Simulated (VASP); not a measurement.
# K2NaTeAs2 (P1) in VASP: single point with PBE

Aim: the single point of K2NaTeAs2 with PBE.

Program: VASP 6.6.1. These are calculated values, not measurements. Logs are shortened: lines on timing, memory, paths and dates and some standing lists are left out, and cuts for length are marked.

### 1 The cell of the first run

The typed cell holds 12 atoms: a = 6.991 Å, b = 6.979 Å, c = 9.299 Å, α = 67.96°, β = 112.08°, γ = 90.00°.

### 2 Single point, PBE

The input, INCAR:

```
SYSTEM = K2NaTeAs2
PREC     = Accurate       ! precision mode
ENCUT    = 400            ! plane-wave cutoff, eV
EDIFF    = 1E-6           ! SCF threshold, eV
ISMEAR   = 1              ! smearing method
SIGMA    = 0.15           ! smearing width, eV
LREAL    = .FALSE.        ! projectors in reciprocal space
LASPH    = .TRUE.         ! aspherical terms in the spheres
NELM     = 120            ! most SCF steps
ALGO     = Normal         ! electronic algorithm
ISIF     = 2              ! what is computed and relaxed
LWAVE    = .FALSE.        ! write WAVECAR
LCHARG   = .FALSE.        ! write CHGCAR
GGA      = PE             ! functional
NBANDS   = 53             ! bands
GGA_COMPAT= .FALSE.
```

The input, KPOINTS:

```
Automatic mesh
0
G
  3 3 2
  0 0 0
```

The input, POSCAR:

```
K2NaTeAs2
1.0
    0.0000000000      0.0000002200      6.9909450000
    6.9785770000     -0.0000002200      0.0000000000
    3.4892887500      7.8784567800     -3.4954727500
Na As Te K
2 4 2 4
Direct
    0.2607568281      0.0032063138      0.0225018615
    0.7518378292     -0.0172962213     -0.0027650300
    0.6004810538      0.6298797000      0.2087657586
    0.3894696903      0.3922005194      0.7881157661
    0.8995597058      0.8219528724      0.7958987601
    0.0744193621      0.1665120620      0.2013120164
    0.7451290764      0.4933437731     -0.0029271031
    0.2606892940      0.5004307357     -0.0019503753
    0.8342793242      0.4237286016      0.6543569450
    0.2009207990      0.5927859538      0.3608794420
    0.6933068386      0.0561502930      0.3603040467
    0.3266513607      0.9065961915      0.6607417256
```

Potentials or basis: VASP PAW PBE potentials, release 64 (Na_pv, As, Te, K_sv).

Run with:

```sh
$ cat potpaw_PBE.64/Na_pv/POTCAR potpaw_PBE.64/As/POTCAR potpaw_PBE.64/Te/POTCAR potpaw_PBE.64/K_sv/POTCAR > POTCAR
$ mpirun -np 1 vasp_std > vasp.out
```

OUTCAR:

```text
SYSTEM = K2NaTeAs2
   PREC = Accurate
   ENCUT = 400
   EDIFF = 1E-6
   ISMEAR = 1
   LREAL = .FALSE.
   LASPH = .TRUE.
   NELM = 120
   ISIF = 2
   GGA = PE

 ion  position               nearest neighbor table
   1  0.261  0.003  0.023-
   2  0.752  0.983  0.997-
   3  0.600  0.630  0.209-   8 2.85   7 2.95
   4  0.389  0.392  0.788-   8 2.76   7 2.80  12 3.30
   5  0.900  0.822  0.796-   8 2.87   7 2.87
   6  0.074  0.167  0.201-   7 2.75   8 3.04
   7  0.745  0.493  0.997-   6 2.75   4 2.80   5 2.87   3 2.95   8 3.39   8 3.60  12 3.61   9 3.67
                            11 3.75
   8  0.261  0.500  0.998-   4 2.76   3 2.85   5 2.87   6 3.04   7 3.39  12 3.54   7 3.60   9 3.68

   9  0.834  0.424  0.654-   7 3.67   8 3.68
  10  0.201  0.593  0.361-
  11  0.693  0.056  0.360-   7 3.75
  12  0.327  0.907  0.661-   4 3.30   8 3.54   7 3.61

  LATTYP: Found a body centered orthorhombic cell.
 ALAT       =     6.9785770000
 B/A-ratio  =     1.0017722811
 C/A-ratio  =     2.2578978494

  Lattice vectors:

 A1 = (  -3.4892887500,  -7.8784567800,   3.4954727500)
 A2 = (   3.4892882500,  -7.8784572200,  -3.4954722500)
 A3 = (   3.4892887500,   7.8784570000,   3.4954722500)

Analysis of symmetry for initial positions (statically):
=====================================================================
 Subroutine PRICEL returns:
 Original cell was already a primitive cell.

 Routine SETGRP: Setting up the symmetry group for a
 body centered orthorhombic supercell.

 Subroutine GETGRP returns: Found  1 space group operations
 (whereof  1 operations were pure point group operations)
 out of a pool of  8 trial point group operations.

The static configuration has the point symmetry C_1 .

Analysis of symmetry for dynamics (positions and initial velocities):
=====================================================================
 Subroutine PRICEL returns:
 Original cell was already a primitive cell.

 Routine SETGRP: Setting up the symmetry group for a
 body centered orthorhombic supercell.

 Subroutine GETGRP returns: Found  1 space group operations
 (whereof  1 operations were pure point group operations)
 out of a pool of  8 trial point group operations.

The dynamic configuration has the point symmetry C_1 .

 Subroutine INISYM returns: Found  1 space group operations
 (whereof  1 operations are pure point group operations),
 and found     1 'primitive' translations

----------------------------------------------------------------------------------------

                                     Primitive cell

  volume of cell :     384.3651

  direct lattice vectors                    reciprocal lattice vectors
     0.000000000  0.000000220  6.990945000     0.000000002  0.063464208  0.143042176
     6.978577000 -0.000000220  0.000000000     0.143295687 -0.063464208  0.000000002
     3.489288750  7.878456780 -3.495472750     0.000000004  0.126928407 -0.000000004

  length of vectors
     6.990945000  6.978577000  9.298577685     0.156488881  0.156720642  0.126928407

  position of ions in fractional coordinates (direct lattice)
     0.260756828  0.003206314  0.022501861
     0.751837829  0.982703779  0.997234970
     0.600481054  0.629879700  0.208765759
     0.389469690  0.392200519  0.788115766
     0.899559706  0.821952872  0.795898760
     0.074419362  0.166512062  0.201312016
     0.745129076  0.493343773  0.997072897
     0.260689294  0.500430736  0.998049625
     0.834279324  0.423728602  0.654356945
     0.200920799  0.592785954  0.360879442
     0.693306839  0.056150293  0.360304047
     0.326651361  0.906596192  0.660741726

  ion indices of the primitive-cell ions
   primitive index   ion index
                 1           1
                 2           2
                 3           3
[... 40 lines left out ...]
|     Your reciprocal lattice and k-lattice belong to different lattice       |
|     classes:                                                                |
|                                                                             |
|        The reciprocal lattice is face-centered orthorhombic,                |
|        whereas your k-lattice is triclinic.                                 |
|                                                                             |
|     Results are often still useful ...                                      |
|                                                                             |
 -----------------------------------------------------------------------------

 WARNING: IBZKPT: internal override: KBLOWUP is changed to .FALSE.
      ... skipping the blow-up phase ...

 Subroutine IBZKPT returns following result:
 ===========================================

 Found     10 irreducible k-points:

 Following reciprocal coordinates:
            Coordinates               Weight
  0.000000  0.000000  0.000000      1.000000
  0.333333 -0.000000 -0.000000      2.000000
  0.000000  0.333333 -0.000000      2.000000
  0.333333  0.333333  0.000000      2.000000
 -0.333333  0.333333  0.000000      2.000000
 -0.000000 -0.000000  0.500000      1.000000
  0.333333  0.000000  0.500000      2.000000
 -0.000000  0.333333  0.500000      2.000000
  0.333333  0.333333  0.500000      2.000000
 -0.333333  0.333333  0.500000      2.000000
   k-points           NKPTS =     10   k-points in BZ     NKDIM =     10   number of bands    NBANDS=     53
   number of dos      NEDOS =    301   number of ions     NIONS =     12
   total plane-waves  NPLWV = 147456
   dimension x,y,z NGX =    48 NGY =   48 NGZ =   64
   dimension x,y,z NGXF=    96 NGYF=   96 NGZF=  128
   ions per type =               2   4   2   4
   NGX,Y,Z   is equivalent  to a cutoff of  11.41, 11.43, 11.44 a.u.
   NGXF,Y,Z  is equivalent  to a cutoff of  22.83, 22.87, 22.88 a.u.
 SYSTEM =  K2NaTeAs2
   PREC   = accura    normal or accurate (medium, high low for compatibility)
   ISTART =      0    job   : 0-new  1-cont  2-samecut
   ICHARG =      2    charge: 1-file 2-atom 10-const
   ISPIN  =      1    spin polarized calculation?
   LNONCOLLINEAR =      F non collinear calculations
   LSORBIT =      F    spin-orbit coupling
   LASPH  =      T    aspherical Exc in radial PAW
   ENCUT  =  400.0 eV  29.40 Ry    5.42 a.u.  11.40 11.38 15.16*2*pi/ulx,y,z
   NELM   =    120;   NELMIN=  2; NELMDL= -5     # of ELM steps
   EDIFF  = 0.1E-05   stopping-criterion for ELM
   LREAL  =      F    real-space projection
   EDIFFG = 0.1E-04   stopping-criterion for IOM
   NSW    =      0    number of steps for IOM
   IBRION =     -1    ionic relax: 0-MD 1-quasi-New 2-CG
   NFREE  =      0    steps in history (QN), initial steepest desc. (CG)
   ISIF   =      2    stress and relaxation
   ISYM   =      2    0-nonsym 1-usesym 2-fastsym
   POTIM  = 0.5000    time-step for ionic-motion
   TEBEG  =    0.0;   TEEND  =   0.0 temperature during run
   PSTRESS=    0.0 pullay stress
   NELECT =      82.0000    total number of electrons
   NUPDOWN=      -1.0000    fix difference up-down
   EMIN   =  10.00;   EMAX   =-10.00  energy-range for DOS
   EFERMI =   0.00;   METHOD = LEGACY
   ISMEAR =     1;   SIGMA  =   0.15  broadening in eV -4-tet -1-fermi 0-gaus
   EFERMI_NEDOS =   21; number of points for ismear=-14 and -15
   IALGO  =     38    algorithm
   IMIX   =      4    mixing-type and parameters
     AMIX     =   0.40;   BMIX     =  1.00
     AMIX_MAG =   1.60;   BMIX_MAG =  1.00
  volume/ion in A,a.u.               =      32.03       216.15
  Fermi-wavevector in a.u.,A,eV,Ry     =   0.978209  1.848546 13.019307  0.956892
  Thomas-Fermi vector in A             =   2.108966
   LORBIT       =      0    0 simple, 1 ext, 2 COOP (PROOUT), +10 PAW based schemes
   GGA     = PE    functional components
   LHFCALC =     F    Hartree Fock is set to
   AEXX    =    0.0000 exact exchange contribution
   IVDW    =     0    specifies the selected vdW correction
   LEPSILON=     F    determine dielectric tensor
   LRPA    =     F    only Hartree local field effects (RPA)
 non-spin polarized calculation
 Methfessel and Paxton  Order N= 1 SIGMA  =   0.15
  energy-cutoff  :      400.00
  volume of cell :      384.37
 maximum number of plane-waves:      7000
 NGX is ok and might be reduce to    48

 number of electron      81.9999997 magnetization

 Free energy of the ion-electron system (eV)
  ---------------------------------------------------
  ext. energy  EPLUGINS =         0.00000000
  ---------------------------------------------------
  free energy    TOTEN  =       -34.08164469 eV

  energy without entropy =      -34.08443471  energy(sigma->0) =      -34.08257469

 E-fermi :   2.8662     XC(G=0):  -7.9961

 val. band max:        2.8438838120   @ k =   0.0000   0.3333  -0.0000
 cond. band min:       2.9063886796   @ k =   0.3333  -0.0000  -0.0000
 fundamental gap:      0.0625048676
 Fermi energy:         2.8661706370

 k-point     1 :       0.0000    0.0000    0.0000
  band No.  band energies     occupation
      1     -28.6520      2.00000
      2     -28.6079      2.00000
      3     -28.5486      2.00000
      4     -28.5178      2.00000
      5     -21.7492      2.00000
      6     -21.7424      2.00000
[... 549 lines left out ...]
     52       6.2420      0.00000
     53       6.3732      0.00000

------------------------ aborting loop because EDIFF is reached ----------------------------------------

  FORCE on cell =-STRESS in cart. coord.  units (eV):
  Direction    XX          YY          ZZ          XY          YZ          ZX
  --------------------------------------------------------------------------------------
  -------------------------------------------------------------------------------------
  Total        1.4618151      2.8155707      7.3991723      0.6778725     -0.8972235      0.2721600
  in kB        6.0933915     11.7363511     30.8425157      2.8256259     -3.7399627      1.1344646
  external PRESSURE =      16.2240861 kB  Pullay stress =       0.0000000 kB

 VOLUME and BASIS-vectors are now :
 -----------------------------------------------------------------------------
  energy-cutoff  :      400.00
  volume of cell :      384.37
      direct lattice vectors                 reciprocal lattice vectors
     0.000000000  0.000000220  6.990945000     0.000000002  0.063464208  0.143042176
     6.978577000 -0.000000220  0.000000000     0.143295687 -0.063464208  0.000000002
     3.489288750  7.878456780 -3.495472750     0.000000004  0.126928407 -0.000000004

 POSITION                                       TOTAL-FORCE (eV/Angst)
 -----------------------------------------------------------------------------------
      0.10089      0.17728      1.74428        -0.094026     -0.264478      0.051560
     10.33751      7.85667      1.77025         0.156311     -0.008745     -0.110221
      5.12411      1.64475      3.46820         0.194545      0.394042     -0.140729
      5.48697      6.20914     -0.03208        -0.620293     -0.152839      0.050351
      8.51318      6.27045      3.50673         0.147933      0.032543     -0.016604
      1.86445      1.58603     -0.18342        -0.014955      0.213360     -0.160322
      6.92191      7.85540      1.72392        -0.267515      0.145997      0.277578
      6.97478      7.86309     -1.66619         0.387405      0.004993      0.305132
      5.24026      5.15532      3.54511        -0.087391     -0.070494     -0.019152
      5.39602      2.84317      0.14318        -0.221173     -0.096558     -0.130354
      1.64905      2.83864      3.58744         0.144876     -0.001035     -0.088429
      8.63227      5.20563     -0.02600         0.274282     -0.196785     -0.018810
 -----------------------------------------------------------------------------------
    total drift:                                0.001030     -0.000401      0.001296

  FREE ENERGIE OF THE ION-ELECTRON SYSTEM (eV)
  ---------------------------------------------------
  free  energy   TOTEN  =       -34.0816446881 eV

  energy  without entropy=      -34.0844347078  energy(sigma->0) =      -34.08257469
```

Wall time 2.8 min (1 thread of Intel Xeon (Emerald Rapids), shared host); peak memory 0.44 GiB.

What came out:

| Item | Value |
| --- | --- |
| Free energy | -34.0816 eV |
| Pressure | 1.6 GPa |
| Largest force | 0.641 eV/Å |
| Band gap on the k mesh | 0.06 eV (least direct gap 0.14 eV) |

Forces on the atoms (eV/Å):
```
Na  -0.094 -0.264  0.052
Na   0.156 -0.009 -0.110
As   0.195  0.394 -0.141
As  -0.620 -0.153  0.050
As   0.148  0.033 -0.017
As  -0.015  0.213 -0.160
Te  -0.268  0.146  0.278
Te   0.387  0.005  0.305
K   -0.087 -0.070 -0.019
K   -0.221 -0.097 -0.130
K    0.145 -0.001 -0.088
K    0.274 -0.197 -0.019
```

Caveat: spin-orbit coupling is left out, which moves the levels of the heavy elements.
